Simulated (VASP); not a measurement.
# TiSi16 (a cell with a defect) in VASP: further runs

Runs on TiSi16 (a cell with a defect). Level: PBE. Tasks: single point, relaxation of the atoms.

Program: VASP 6.6.1. These are calculated values, not measurements. Logs are shortened: lines on timing, memory, paths and dates and some standing lists are left out, and cuts for length are marked.

## 1. The cell of the first run

The cell holds a defect, 17 atoms: a = 7.679 Å, b = 7.679 Å, c = 7.679 Å, α = 60.00°, β = 60.00°, γ = 60.00°.

## 2. Single point, PBE

Input file INCAR:

```
SYSTEM = TiSi16
PREC = Accurate ; ENCUT = 520
EDIFF = 1E-6 ; ISMEAR = 0
SIGMA = 0.02 ; LREAL = Auto
LASPH = .TRUE. ; NELM = 100
ALGO = Normal ; ISIF = 2
LWAVE = .FALSE. ; LCHARG = .TRUE.
GGA = PE ; LELF = .TRUE.
LVHAR = .TRUE. ; NBANDS = 52
```

Input file KPOINTS:

```
regular mesh
0
G
  2 2 2
  0 0 0
```

Input file POSCAR:

```
TiSi16
1.0
    0.0000000000      5.4300000000      5.4300000000
    5.4300000000      0.0000000000      5.4300000000
    5.4300000000      5.4300000000      0.0000000000
Si Ti
16 1
Direct
   -0.0028000000     -0.0036845304      0.0040952118
    0.1230885820      0.1202278085      0.1171290976
   -0.0007667587     -0.0020586556      0.5018634438
    0.1224336096      0.1198089319      0.6409244015
   -0.0011940147      0.5014170350     -0.0051347145
    0.1208228361      0.6341953959      0.1226535912
   -0.0012603131      0.5009763352      0.5056045120
    0.1321329650      0.6239147330      0.6220900552
    0.5035050645     -0.0023293738     -0.0067315838
    0.6354815838      0.1190561694      0.1226734807
    0.5029394107     -0.0023270718      0.5059965009
    0.6257276243      0.1319749540      0.6211456722
    0.5030494475      0.5016186924     -0.0021234807
    0.6251688766      0.6239425414      0.1268688766
    0.5027552486      0.5024261510      0.4974587477
    0.6250464088      0.6238458564      0.6243769797
    0.2493677716      0.2475506446      0.2519753223
```

Potentials or basis: VASP PAW PBE potentials, release 64 (Si, Ti_sv).

Launch:

```
$ cat potpaw_PBE.64/Si/POTCAR potpaw_PBE.64/Ti_sv/POTCAR > POTCAR
$ mpirun -np 1 vasp_std > vasp.out
```

OUTCAR:

```text
SYSTEM = TiSi16
   PREC = Accurate
   ENCUT = 520
   EDIFF = 1E-6
   ISMEAR = 0
   LREAL = Auto
   LASPH = .TRUE.
   NELM = 100
   ISIF = 2
   GGA = PE

 ion  position               nearest neighbor table
   1  0.997  0.996  0.004-  10 2.27   6 2.27   2 2.28   4 2.28
   2  0.123  0.120  0.117-   1 2.28   9 2.39   5 2.39   3 2.41  17 2.44
   3  0.999  0.998  0.502-  12 2.34   8 2.35   4 2.41   2 2.41  17 2.71
   4  0.122  0.120  0.641-   1 2.28  11 2.39   7 2.39   3 2.41  17 2.44
   5  0.999  0.501  0.995-   8 2.34  14 2.34   2 2.39   6 2.40  17 2.76
   6  0.121  0.634  0.123-   1 2.27  13 2.40   5 2.40   7 2.40  17 2.42
   7  0.999  0.501  0.506-   8 2.34  16 2.34   4 2.39   6 2.40  17 2.75
   8  0.132  0.624  0.622-  15 2.32   5 2.34   7 2.34   3 2.35
   9  0.504  0.998  0.993-  12 2.33  14 2.34   2 2.39  10 2.40  17 2.76
  10  0.635  0.119  0.123-   1 2.27  13 2.40   9 2.40  11 2.40  17 2.42
  11  0.503  0.998  0.506-  12 2.34  16 2.34   4 2.39  10 2.40  17 2.76
  12  0.626  0.132  0.621-  15 2.32   9 2.33  11 2.34   3 2.34
  13  0.503  0.502  0.998-  14 2.34  16 2.34   6 2.40  10 2.40  17 2.76
  14  0.625  0.624  0.127-  15 2.32  13 2.34   5 2.34   9 2.34
  15  0.503  0.502  0.497-  12 2.32  14 2.32   8 2.32  16 2.32
  16  0.625  0.624  0.624-  15 2.32  13 2.34   7 2.34  11 2.34
  17  0.249  0.248  0.252-  10 2.42   6 2.42   2 2.44   4 2.44   3 2.71   7 2.75  11 2.76   5 2.76
                            13 2.76   9 2.76

  LATTYP: Found a face centered cubic cell.
 ALAT       =    10.8600000000

  Lattice vectors:

 A1 = (   0.0000000000,   5.4300000000,   5.4300000000)
 A2 = (   5.4300000000,   0.0000000000,   5.4300000000)
 A3 = (   5.4300000000,   5.4300000000,   0.0000000000)

Analysis of symmetry for initial positions (statically):
=====================================================================
 Subroutine PRICEL returns:
 Original cell was already a primitive cell.

 Routine SETGRP: Setting up the symmetry group for a
 face centered cubic supercell.

 Subroutine GETGRP returns: Found  1 space group operations
 (whereof  1 operations were pure point group operations)
 out of a pool of 48 trial point group operations.

The static configuration has the point symmetry C_1 .

Analysis of symmetry for dynamics (positions and initial velocities):
=====================================================================
 Subroutine PRICEL returns:
 Original cell was already a primitive cell.

 Routine SETGRP: Setting up the symmetry group for a
 face centered cubic supercell.

 Subroutine GETGRP returns: Found  1 space group operations
 (whereof  1 operations were pure point group operations)
 out of a pool of 48 trial point group operations.

[... 122 lines left out ...]
   TEBEG  =    0.0;   TEEND  =   0.0 temperature during run
   PSTRESS=    0.0 pullay stress
   NELECT =      76.0000    total number of electrons
   NUPDOWN=      -1.0000    fix difference up-down
   EMIN   =  10.00;   EMAX   =-10.00  energy-range for DOS
   EFERMI =   0.00;   METHOD = LEGACY
   ISMEAR =     0;   SIGMA  =   0.02  broadening in eV -4-tet -1-fermi 0-gaus
   EFERMI_NEDOS =   21; number of points for ismear=-14 and -15
   IALGO  =     38    algorithm
   IMIX   =      4    mixing-type and parameters
     AMIX     =   0.40;   BMIX     =  1.00
     AMIX_MAG =   1.60;   BMIX_MAG =  1.00
  volume/ion in A,a.u.               =      18.84       127.11
  Fermi-wavevector in a.u.,A,eV,Ry     =   1.013607  1.915439 13.978610  1.027399
  Thomas-Fermi vector in A             =   2.146786
   LORBIT       =      0    0 simple, 1 ext, 2 COOP (PROOUT), +10 PAW based schemes
   GGA     = PE    functional components
   LHFCALC =     F    Hartree Fock is set to
   AEXX    =    0.0000 exact exchange contribution
   IVDW    =     0    specifies the selected vdW correction
   LEPSILON=     F    determine dielectric tensor
   LRPA    =     F    only Hartree local field effects (RPA)
 non-spin polarized calculation
 Gauss-broadening in eV      SIGMA  =   0.02
  energy-cutoff  :      520.00
  volume of cell :      320.21
 maximum number of plane-waves:      8646
 NGX is ok and might be reduce to    60

 number of electron      75.9999999 magnetization

 Free energy of the ion-electron system (eV)
  ---------------------------------------------------
  ext. energy  EPLUGINS =         0.00000000
  ---------------------------------------------------
  free energy    TOTEN  =       -92.20397424 eV

  energy without entropy =      -92.20042206  energy(sigma->0) =      -92.20219815

 E-fermi :   6.9162     XC(G=0):  -9.7517

 val. band max:        6.9086841875   @ k =   0.0000   0.5000   0.0000
 cond. band min:       6.9193518424   @ k =   0.5000   0.0000   0.0000
 fundamental gap:      0.0106676549
 Fermi energy:         6.9162349898

 k-point     1 :       0.0000    0.0000    0.0000
  band No.  band energies     occupation
      1     -49.8862      2.00000
      2     -26.2746      2.00000
      3     -26.2568      2.00000
      4     -26.2426      2.00000
      5      -5.7204      2.00000
      6      -3.5124      2.00000
[... 413 lines left out ...]
     49       9.8740      0.00000
     50      10.5301      0.00000
 [bands above 50 left out]

------------------------ aborting loop because EDIFF is reached ----------------------------------------

  FORCE on cell =-STRESS in cart. coord.  units (eV):
  Direction    XX          YY          ZZ          XY          YZ          ZX
  --------------------------------------------------------------------------------------
  -------------------------------------------------------------------------------------
  Total        7.9081402      7.9305947      8.2436889      0.2207340      0.0670227     -0.0576026
  in kB       39.5690351     39.6813878     41.2479805      1.1044609      0.3353536     -0.2882193
  external PRESSURE =      40.1661345 kB  Pullay stress =       0.0000000 kB

 VOLUME and BASIS-vectors are now :
 -----------------------------------------------------------------------------
  energy-cutoff  :      520.00
  volume of cell :      320.21
      direct lattice vectors                 reciprocal lattice vectors
     0.000000000  5.430000000  5.430000000    -0.092081031  0.092081031  0.092081031
     5.430000000  0.000000000  5.430000000     0.092081031 -0.092081031  0.092081031
     5.430000000  5.430000000  0.000000000     0.092081031  0.092081031 -0.092081031

 POSITION                                       TOTAL-FORCE (eV/Angst)
 -----------------------------------------------------------------------------------
      5.43223      5.43703     10.82479        -0.002830     -0.001060     -0.000147
      1.28885      1.30438      1.32121         0.001763     -0.004758     -0.005231
      8.14394      8.15096     10.84466        -0.002674     -0.002949      0.003602
      4.13078      4.14503      1.31538         0.004629      0.001433     -0.001151
      8.12481     10.82564      8.14621        -0.004400     -0.001909     -0.000952
      4.10969      1.32208      4.09975         0.006332     -0.004204      0.007275
[... 9 lines left out ...]
      6.77785      6.78437      6.78149         0.004016      0.001935      0.003292
      2.71243      2.72229      2.69827         0.001063      0.010856     -0.013109
 -----------------------------------------------------------------------------------
    total drift:                                0.003987      0.013825     -0.008701

  FREE ENERGIE OF THE ION-ELECTRON SYSTEM (eV)
  ---------------------------------------------------
  free  energy   TOTEN  =       -92.2039742407 eV

  energy  without entropy=      -92.2004220648  energy(sigma->0) =      -92.20219815
```

OSZICAR:

```text
N       E                     dE             d eps       ncg     rms          rms(c)
DAV:   1     0.342505343742E+03    0.34251E+03   -0.30918E+04   848   0.126E+03
DAV:   2    -0.570673343082E+02   -0.39957E+03   -0.38103E+03   936   0.247E+02
DAV:   3    -0.925721920617E+02   -0.35505E+02   -0.34433E+02  1220   0.667E+01
DAV:   4    -0.950637544669E+02   -0.24916E+01   -0.24574E+01  1288   0.150E+01
DAV:   5    -0.951270478151E+02   -0.63293E-01   -0.63188E-01  1136   0.218E+00    0.186E+01
DAV:   6    -0.943865562723E+02    0.74049E+00   -0.16992E+01  1148   0.194E+01    0.149E+01
DAV:   7    -0.929938622039E+02    0.13927E+01   -0.21779E+01  1132   0.231E+01    0.947E+00
DAV:   8    -0.922971509930E+02    0.69671E+00   -0.14814E+00  1020   0.553E+00    0.284E+00
DAV:   9    -0.922009529061E+02    0.96198E-01   -0.46832E-01  1280   0.281E+00    0.543E-01
DAV:  10    -0.922023300033E+02   -0.13771E-02   -0.24439E-02  1060   0.567E-01    0.362E-01
DAV:  11    -0.922041147661E+02   -0.17848E-02   -0.41025E-03  1088   0.256E-01    0.217E-01
DAV:  12    -0.922039261841E+02    0.18858E-03   -0.14582E-03  1100   0.200E-01    0.512E-02
DAV:  13    -0.922039744935E+02   -0.48309E-04   -0.19230E-04  1056   0.569E-02    0.222E-02
DAV:  14    -0.922039725287E+02    0.19648E-05   -0.30740E-05  1056   0.284E-02    0.728E-03
DAV:  15    -0.922039745953E+02   -0.20666E-05   -0.37073E-06   920   0.782E-03    0.323E-03
DAV:  16    -0.922039742407E+02    0.35468E-06   -0.19597E-07   528   0.192E-03
   1 F= -.92203974E+02 E0= -.92202198E+02  d E =-.355218E-02
```

It took 2.8 min on 1 thread of Intel Xeon 6975P-C (Granite Rapids), shared host; peak memory 0.5 GiB.

Results:

| Item | Value |
| --- | --- |
| Free energy | -92.2040 eV |
| Pressure | 4.0 GPa |
| Largest force | 0.017 eV/Å |
| Band gap on the k mesh | zero (bands 38 and 39 overlap by 0.40 eV) |

Forces on the atoms (eV/Å):
```
Si  -0.003 -0.001  0.000
Si   0.002 -0.005 -0.005
Si  -0.003 -0.003  0.004
Si   0.005  0.001 -0.001
Si  -0.004 -0.002 -0.001
Si   0.006 -0.004  0.007
Si   0.001  0.001 -0.001
Si   0.000  0.000 -0.001
Si  -0.002  0.000 -0.001
Si  -0.002  0.006  0.007
Si  -0.002  0.001  0.000
Si   0.001 -0.002 -0.002
Si  -0.001 -0.002  0.001
Si  -0.002 -0.003  0.003
Si  -0.001  0.000  0.001
Si   0.004  0.002  0.003
Ti   0.001  0.011 -0.013
```

Stress tensor (GPa, compression positive):
```
 3.96  0.11 -0.03
 0.11  3.97  0.03
-0.03  0.03  4.12
```

Levels at points of the mesh, in eV from the Fermi level:
```
           k point  band 36  band 37  band 38  band 39  band 40  band 41
(0.00, 0.00, 0.00)    -0.97    -0.42    -0.39    -0.36    -0.11    -0.06
(0.50, 0.00, 0.00)    -1.35    -0.28     0.00     0.07     0.45     0.48
(0.00, 0.50, 0.00)    -1.35    -0.28    -0.01     0.07     0.45     0.47
(0.00, 0.00, 0.50)    -1.35    -0.25     0.04     0.06     0.45     0.45
(0.50, 0.50, 0.50)    -1.35    -0.25     0.04     0.07     0.45     0.46
(0.50, 0.50, 0.00)    -1.88    -0.70    -0.02     0.57     0.62     1.11
(0.00, 0.50, 0.50)    -1.86    -0.69    -0.03     0.57     0.58     1.12
(0.50, 0.00, 0.50)    -1.86    -0.69    -0.02     0.57     0.58     1.12
```

Caveat: the k points lie up to 0.50 Å⁻¹ apart.

## 3. Single point, PBE

Input file INCAR:

```
SYSTEM = TiSi16
ALGO = Normal ; EDIFF = 1E-6
ENCUT = 520 ; GGA = PE
ISIF = 2 ; ISMEAR = 0
LASPH = .True. ; LCHARG = .False.
LREAL = Auto ; LWAVE = .False.
NBANDS = 52 ; NELM = 60
PREC = Accurate ; SIGMA = 0.02
```

Input file KPOINTS:

```
k-points
0
Gamma
  2 2 2
  0 0 0
```

Input file POSCAR:

```
TiSi16
1.0
    0.0000000000      5.4300000000      5.4300000000
    5.4300000000      0.0000000000      5.4300000000
    5.4300000000      5.4300000000      0.0000000000
Si Ti
16 1
Direct
    0.0010284530     -0.0018976980      0.0002221915
    0.1233605893      0.1271283610      0.1224580110
   -0.0093315838      0.0023094843      0.5047470534
    0.1235918969      0.1303145488      0.6266276243
    0.0010349908      0.5007186004      0.0002127072
    0.1226037753      0.6274430018      0.1225776243
    0.0009134438      0.5029482505      0.4932327808
    0.1235767956      0.6195145488      0.6266290976
    0.5060476980      0.0021220994     -0.0102379374
    0.6271948435      0.1318841621      0.1219848987
    0.5047583794      0.0082432781      0.5025081031
    0.6286929098      0.1216361878      0.6281127993
    0.4930519337      0.5038966851     -0.0007751381
    0.6272045120      0.6189982505      0.1219827808
    0.5047367403      0.4845593923      0.5025102210
    0.6268793738      0.6236931860      0.6257952118
    0.3773755064     -0.1266458564      0.3759758748
```

Potentials or basis: VASP PAW PBE potentials, release 64 (Si, Ti_sv).

Launch:

```
$ cat potpaw_PBE.64/Si/POTCAR potpaw_PBE.64/Ti_sv/POTCAR > POTCAR
$ mpirun -np 1 vasp_std > vasp.out
```

Run time: 2.8 min. Hardware: 1 thread of Intel Xeon 6975P-C (Granite Rapids), shared host; peak memory 0.5 GiB.

The run converged. Its results:

| Property | Result |
| --- | --- |
| Free energy | -92.2044 eV |
| Pressure | 4.0 GPa |
| Largest force | 0.016 eV/Å |
| Band gap on the k mesh | zero (bands 38 and 39 overlap by 0.40 eV) |

Forces on the atoms (eV/Å):
```
Si   0.011  0.005  0.002
Si  -0.003 -0.010  0.003
Si  -0.007  0.004  0.008
Si  -0.009  0.007 -0.001
Si  -0.002  0.005 -0.011
Si   0.001 -0.008  0.000
Si  -0.003 -0.008  0.003
Si   0.001  0.006  0.009
Si   0.007  0.003 -0.007
Si  -0.008  0.010 -0.009
Si  -0.005 -0.005 -0.004
Si   0.002  0.001 -0.002
Si   0.006 -0.001 -0.005
Si   0.009  0.010  0.008
Si   0.004 -0.005  0.005
Si  -0.001 -0.003  0.001
Ti  -0.003 -0.011  0.003
```

Stress tensor (GPa, compression positive):
```
 3.95  0.03  0.12
 0.03  4.14 -0.03
 0.12 -0.03  3.95
```

Levels at points of the mesh, in eV from the Fermi level:
```tsv
k point	band 35	band 36	band 37	band 38	band 39	band 40	band 41	band 42
(0.00, 0.00, 0.00)	-0.98	-0.97	-0.42	-0.39	-0.36	-0.12	-0.05	0.27
(0.50, 0.00, 0.00)	-1.35	-1.35	-0.27	-0.01	0.07	0.45	0.47	0.85
(0.00, 0.50, 0.00)	-1.36	-1.34	-0.25	0.05	0.07	0.45	0.46	0.80
(0.00, 0.00, 0.50)	-1.35	-1.35	-0.28	0.00	0.08	0.45	0.48	0.85
(0.50, 0.50, 0.50)	-1.36	-1.34	-0.25	0.05	0.07	0.45	0.46	0.80
(0.50, 0.50, 0.00)	-1.99	-1.86	-0.68	-0.02	0.57	0.59	1.12	1.35
(0.00, 0.50, 0.50)	-1.99	-1.86	-0.68	-0.02	0.57	0.59	1.12	1.35
(0.50, 0.00, 0.50)	-1.98	-1.88	-0.70	-0.02	0.57	0.62	1.11	1.33
```

Caveat: the k points lie up to 0.50 Å⁻¹ apart.

## 4. Relaxation of the atoms, PBE

Input file INCAR:

```
SYSTEM = TiSi16
PREC = Accurate
ENCUT = 520
EDIFF = 1E-6
ISMEAR = 0
SIGMA = 0.02
LREAL = Auto
LASPH = .True.
NELM = 100
ALGO = Normal
ISIF = 2
LWAVE = .False.
LCHARG = .False.
GGA = PE
IBRION = 2
NSW = 80
EDIFFG = -0.03
```

Input file KPOINTS:

```
regular mesh
0
Gamma
  2 2 2
  0 0 0
```

Input file POSCAR:

```
TiSi16
1.0
    0.0000000000      5.4300000000      5.4300000000
    5.4300000000      0.0000000000      5.4300000000
    5.4300000000      5.4300000000      0.0000000000
Si Ti
16 1
Direct
    0.0000000000      0.0000000000      0.0000000000
    0.1250000000      0.1250000000      0.1250000000
    0.0000000000      0.0000000000      0.5000000000
    0.1250000000      0.1250000000      0.6250000000
    0.0000000000      0.5000000000      0.0000000000
    0.1250000000      0.6250000000      0.1250000000
    0.0000000000      0.5000000000      0.5000000000
    0.1250000000      0.6250000000      0.6250000000
    0.5000000000      0.0000000000      0.0000000000
    0.6250000000      0.1250000000      0.1250000000
    0.5000000000      0.0000000000      0.5000000000
    0.6250000000      0.1250000000      0.6250000000
    0.5000000000      0.5000000000      0.0000000000
    0.6250000000      0.6250000000      0.1250000000
    0.5000000000      0.5000000000      0.5000000000
    0.6250000000      0.6250000000      0.6250000000
    0.3827200300     -0.1231335000      0.3645639300
```

Launch:

```
$ cat potpaw_PBE.64/Si/POTCAR potpaw_PBE.64/Ti_sv/POTCAR > POTCAR
$ mpirun -np 1 vasp_std > vasp.out
```

Run time: 21 min. Hardware: 1 thread of Oxide Virtual Turin-like, shared host; peak memory 0.52 GiB.

It converged, with:

```
Free energy                  : -92.2028 eV
Energy gained by relaxing    : 25.3 meV/atom
Ionic steps                  : 8
Pressure after relaxing      : 4.0 GPa
Largest force after relaxing : 0.021 eV/Å
Band gap on the k mesh       : zero (bands 38 and 39 overlap by 0.42 eV)
```

Forces in eV/Å, atoms in the order of the input:
```
Si   0.007 -0.002 -0.003
Si  -0.015  0.003  0.015
Si   0.007 -0.007 -0.007
Si   0.005  0.008  0.003
Si   0.003 -0.002 -0.007
Si   0.002  0.001 -0.003
Si   0.003  0.000 -0.003
Si  -0.003  0.007 -0.005
Si   0.000  0.000  0.000
Si  -0.008 -0.008 -0.012
Si  -0.001  0.002 -0.002
Si  -0.011 -0.002  0.013
Si  -0.001  0.008  0.001
Si   0.010 -0.009  0.009
Si   0.000  0.003 -0.001
Si   0.003  0.000 -0.001
Ti  -0.002 -0.002  0.003
```

Stress tensor (GPa, compression positive):
```
 4.02  0.06 -0.03
 0.06  4.02 -0.05
-0.03 -0.05  4.03
```

Step by step:
```csv
step,energy change (eV),largest force (eV/Å),pressure (GPa)
1,0.0000,2.4355,4.98
2,-0.4111,0.8054,4.00
3,-0.4149,0.5308,4.04
4,-0.4270,0.2365,4.01
5,-0.4286,0.1065,4.01
6,-0.4304,0.0508,4.03
7,-0.4305,0.0360,4.03
8,-0.4307,0.0210,4.02
```

Final structure:
```
CELL_PARAMETERS angstrom
0.00000 5.43000 5.43000
5.43000 0.00000 5.43000
5.43000 5.43000 0.00000
ATOMIC_POSITIONS crystal
Si 0.00186 0.99550 0.00108
Si 0.12282 0.12822 0.12073
Si 0.98898 0.00375 0.50354
Si 0.12234 0.12812 0.62800
Si 0.00183 0.50159 0.00106
Si 0.12486 0.62499 0.12513
Si 0.00163 0.50142 0.49557
Si 0.12230 0.62161 0.62799
Si 0.50476 0.00484 0.98552
Si 0.62831 0.12825 0.12107
Si 0.50420 0.00413 0.50412
Si 0.62673 0.12538 0.62275
Si 0.49540 0.50173 0.00118
Si 0.62830 0.62243 0.12101
Si 0.50415 0.48777 0.50402
Si 0.62823 0.62191 0.62807
Ti 0.37601 0.87521 0.37372
```

Levels at points of the mesh, in eV from the Fermi level:
```tsv
k point	band 33	band 34	band 35	band 36	band 37	band 38	band 39	band 40	band 41	band 42
(0.00, 0.00, 0.00)	-1.74	-1.01	-1.00	-1.00	-0.43	-0.42	-0.41	-0.11	-0.11	0.24
(0.50, 0.00, 0.00)	-1.99	-1.99	-1.38	-1.38	-0.30	0.01	0.02	0.43	0.43	0.80
(0.00, 0.50, 0.00)	-1.99	-1.99	-1.38	-1.38	-0.29	0.01	0.03	0.43	0.43	0.79
(0.00, 0.00, 0.50)	-1.99	-1.99	-1.38	-1.38	-0.29	0.02	0.02	0.43	0.43	0.78
(0.50, 0.50, 0.50)	-1.99	-1.99	-1.38	-1.38	-0.29	0.01	0.03	0.43	0.43	0.79
(0.50, 0.50, 0.00)	-2.47	-2.02	-2.02	-1.89	-0.72	-0.05	0.55	0.56	1.09	1.32
(0.00, 0.50, 0.50)	-2.47	-2.02	-2.02	-1.89	-0.72	-0.05	0.55	0.56	1.09	1.32
(0.50, 0.00, 0.50)	-2.47	-2.02	-2.02	-1.89	-0.72	-0.05	0.56	0.56	1.09	1.32
```

Caveat: the k points lie up to 0.50 Å⁻¹ apart.

## 5. Summary

| task | cell | gap on the mesh (eV) | pressure (GPa) | largest force (eV/Å) |
| --- | --- | --- | --- | --- |
| single point | as given, atomic positions A | none | 4.0 | 0.02 |
| single point | as given, atomic positions B | none | 4.0 | 0.02 |
| relaxation of the atoms | atoms relaxed, atomic positions C | none | 4.0 | 0.02 |

Alike in all rows: level PBE; potentials or basis VASP PAW PBE potentials, release 64 (Si, Ti_sv); no spin polarisation; k mesh 2 × 2 × 2; cutoff (eV) 520; smearing gaussian 0.02 eV.

Caveats: all runs use coarse meshes.

Total energies depend on the potentials used, so only differences within one code and one set of settings carry meaning.

The gap in the log of VASP goes by the Fermi energy; the results here count the filled bands.